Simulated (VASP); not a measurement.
Set up this calculation in VASP 6.6.1, as the native input.

```
Task                   : single point
Functional             : PBE
Potentials or basis    : VASP PAW PBE potentials, release 64 (Cr_pv)
Cutoff                 : 500 eV
k mesh                 : 10 × 10 × 10
Occupations            : gaussian, width 0.1 eV
Spin                   : no spin polarisation
Dipole correction      : no
Further INCAR settings : ALGO = Normal; EDIFF = 1e-06; NBANDS = 12
```

The structure of Cr lies in POSCAR:

```
Cr
1.0
   -1.4248462202      1.4248462202      1.4248462202
    1.4248462202     -1.4248462202      1.4248462202
    1.4248462202      1.4248462202     -1.4248462202
Cr
1
Direct
    0.0000000000      0.0000000000      0.0000000000
```

The input as run:

INCAR

```
PREC     = Accurate       # precision mode
ENCUT    = 500            # plane-wave cutoff, eV
EDIFF    = 1E-6           # SCF threshold, eV
ISMEAR   = 0              # smearing method
SIGMA    = 0.1            # smearing width, eV
LREAL    = False          # projectors in reciprocal space
LASPH    = True           # aspherical terms in the spheres
NELM     = 120            # most SCF steps
ALGO     = Normal         # electronic algorithm
ISIF     = 2              # what is computed and relaxed
LWAVE    = False          # write WAVECAR
LCHARG   = False          # write CHGCAR
GGA      = PE             # functional
NBANDS   = 12             # bands
GGA_COMPAT= False
```

KPOINTS

```
Automatic mesh
0
Gamma
  10 10 10
```

Potentials or basis: VASP PAW PBE potentials, release 64 (Cr_pv).

Run with:

```console
$ cat potpaw_PBE.64/Cr_pv/POTCAR > POTCAR
$ mpirun -np 1 vasp_std > vasp.out
```

It gave:

```json
{
  "Pressure": "-0.7 GPa",
  "Band gap on the k mesh": "zero (band 6 reaches 13.36 eV, above the bottom of band 7 at 10.02 eV)"
}
```

Caveat: the run has no spin polarisation.

It took 13 s on 1 thread of Intel Xeon 8259CL, with other jobs on the host, peak memory 0.12 GiB.
